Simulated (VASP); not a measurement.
Here is a VASP 6.6.1 calculation.

INCAR

```
SYSTEM = GaSi7O15
PREC = Accurate ; ENCUT = 520
EDIFF = 1E-6 ; ISMEAR = -1
SIGMA = 0.01 ; LREAL = .FALSE.
LASPH = .TRUE. ; NELM = 200
ALGO = Normal ; ISIF = 2
LWAVE = .FALSE. ; LCHARG = .FALSE.
ISPIN = 2 ; MAGMOM = 0 0 0.05 0 0 0 0 0.03 0 0 0.04 0 0.05 0 0.05 0 0.05 0 0 0.04 0 0.05 0
LORBIT = 11 ; NUPDOWN = 1.0
GGA = PE ; NBANDS = 86
GGA_COMPAT = .FALSE.
```

The input KPOINTS:

```
regular mesh
0
G
  1 1 1
  0 0 0
```

POSCAR

```
GaSi7O15
1.0
    0.0000000000      5.0813926900      7.0944098900
    5.0813926900      0.0000000000      7.0944098900
    5.0813926900      5.0813926900      0.0000000000
Si Ga O
7 1 15
Direct
    0.2532679520      0.2432275791      0.5012367086
    0.7710188492      0.7247206490      1.0034611237
    0.1460160870      0.6168020193      0.1218051929
    0.6288614585      0.1094031264      0.6408635281
    0.3650166132      0.8728309101      0.3793100527
    0.8655699694      0.3825534805      0.8709513898
    0.0024416031      0.0074860865      0.2347398078
    0.4765872484      0.5035737576      0.7737951892
    0.0180325751      0.3546962300      0.6396201323
    0.5756581985      0.7879180887      0.1979554864
    1.1285403515      0.7640337842      0.2208231185
    0.4002612576      0.2335111003      0.5938205693
    0.9364242632      0.7333293894      1.0467103897
    0.1619101119      1.0235274267      0.2723488755
    0.6242470914      0.5356819581      0.8523795645
   -0.0627665267      0.1509485323      0.0115172075
    0.3601608369      0.6844285452      0.5500383200
    0.3550533019      0.0114691804      0.4876187079
    0.8962231791      0.4869182076      0.9844925089
    0.6154075666      0.2354580670      0.7660342743
    0.7974273264      0.0752053639      0.4196365535
    0.2374402692      0.3856100011      0.2618771473
    0.7022856513      0.8784280334      0.7844490718
```

Potentials or basis: VASP PAW PBE potentials, release 64 (Si, Ga_d, O).

The run is started by

```sh
$ cat potpaw_PBE.64/Si/POTCAR potpaw_PBE.64/Ga_d/POTCAR potpaw_PBE.64/O/POTCAR > POTCAR
$ mpirun -np 1 vasp_gam > vasp.out
```

(1) What does it give for the largest force?

(2) Predict the pressure.

Answers

(1) 0.074 eV/Å.

(2) 0.9 GPa.

Caveat: the k points lie up to 0.98 Å⁻¹ apart; the total moment is fixed, so each spin has its own Fermi level.

Timing: the PBE single point behind this (23 atoms in its input) needed 1.7 min of wall time on one MPI rank of AMD EPYC 7R13 (Zen 3). The host was shared with other jobs, which can slow a run.
